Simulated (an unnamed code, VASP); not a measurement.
# Nb: VASP beside the unnamed code

```
Nb
1.0
     0.00000    2.89513    2.89513
     2.89513    0.00000    2.89513
     2.89513    2.89513    0.00000
Nb
2
Direct
  0.12500 0.12500 0.12500
  0.87500 0.87500 0.87500
```

Alike in both runs: task relaxation of cell and atoms; functional LDA; k mesh 9 × 9 × 9; occupations fermi-dirac, width 0.1 eV; no spin polarisation.

```csv
,VASP,unnamed code
version,VASP 6.6.1,unnamed code
potentials or method,"VASP PAW LDA potentials, release 64 (Nb_sv), cutoff 600 eV","plane waves (420 eV) with PAW, scalar-relativistic"
valence electrons in the cell,26,26
```

```csv
,VASP,unnamed code,unnamed code less VASP
relaxed volume (Å³/atom),23.87,23.85,-0.025
relaxed cell length with the largest relative difference (Å),4.072,4.071,-0.0014
```

LDA's correlation is that of Perdew and Zunger in VASP and of Perdew and Wang (1992) in the unnamed code.

Cost of the runs:

- unnamed code: 3.8 s of wall time on 2 threads of an Arm Neoverse V1.

Each time is that of a single run on a shared host, so it is rough. The unnamed code's time covers its whole relaxation, of 4 steps. The unnamed code was a development build. These times show the scale of the cost.
